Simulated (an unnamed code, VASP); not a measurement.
# Two plane-wave programs on K

INCAR

```
PREC = Accurate ; ENCUT = 600
EDIFF = 1E-6 ; ISMEAR = 0
SIGMA = 0.1 ; LREAL = False
LASPH = True ; NELM = 100
ALGO = Normal ; ISIF = 3
LWAVE = False ; LCHARG = False
GGA = PS ; IBRION = 2
NSW = 80 ; EDIFFG = -0.05
```

File KPOINTS:

```
regular mesh
0
Gamma
  6 6 6
```

The input POSCAR:

```
K
1.0
    1.8140535892      1.0473443280      8.8778048515
   -1.8140535892      1.0473443280      8.8778048515
    0.0000000000     -2.0946886561      8.8778048515
K
3
Direct
    0.0000000000      0.0000000000      0.0000000000
    0.7776871195      0.7776871195      0.7776871195
    0.2223128805      0.2223128805      0.2223128805
```

Input for the unnamed code:

```yaml
crystal:
  lattice:
    - [1.8140535892, 1.047344328, 8.8778048515]
    - [-1.8140535892, 1.047344328, 8.8778048515]
    - [0.0, -2.0946886561, 8.8778048515]
  atoms:
    - { symbol: K, position: [0.0, 0.0, 0.0] }
    - { symbol: K, position: [0.7776871195, 0.7776871195, 0.7776871195] }
    - { symbol: K, position: [0.2223128805, 0.2223128805, 0.2223128805] }
basis:
  ecutwfc: 420
kpoints:
  mp_grid: { grid: [6, 6, 6] }
hamiltonian:
  xc: pbesol
scf:
  occupations: { method: gaussian, width: 0.1 }
output:
  forces: true
  stress: true
  eigenvalues: true
relax:
  adjacent_minimum: "off"
  f_tol: 0.05
  max_steps: 60
  cell: { stress_tol: 0.5 }
```

Alike in both runs: task relaxation of cell and atoms; functional PBEsol; k mesh 6 × 6 × 6; occupations gaussian, width 0.1 eV; no spin polarisation.

```csv
,VASP,unnamed code
version,VASP 6.6.1,unnamed code
potentials or method,"VASP PAW PBE potentials, release 64 (K_sv), cutoff 600 eV","scalar-relativistic, plane waves, PAW"
valence electrons in the cell,27,27
```

The unnamed code gave:

- gap on the k mesh at the Fermi level, each at its own relaxed structure (eV): none
- relaxed volume (Å³/atom): 70.22
- relaxed cell length with the largest relative difference (Å): 11.568

Task: Which values does VASP return?

Result: gap on the k mesh at the Fermi level, each at its own relaxed structure (eV): none; relaxed volume (Å³/atom): 70.66; relaxed cell length with the largest relative difference (Å): 11.614.

VASP's potentials were made for PBE, not for PBEsol. A gap of «none» marks a metal or a gap that the smearing closes.

Noted on VASP's run: the volume moved by over 15 %.

Run times:

|  | unnamed code | VASP |
| --- | --- | --- |
| wall time | 31 s | not given |
| run on | 1 thread | 1 core |
| processor | Arm Neoverse V2 | Intel Xeon Platinum 8488C (Sapphire Rapids) |
| launch command | `dft run input.yaml --threads 1 --pin off --max-ram 2560MiB --backend cpu --events-out ev --progress --plain --runs-dir out` | `mpirun -np 1 vasp_std > vasp.out` |

Each run was timed once on a shared host, so it is rough. The unnamed code's time covers its whole relaxation, of 10 steps. The unnamed code was a development build.
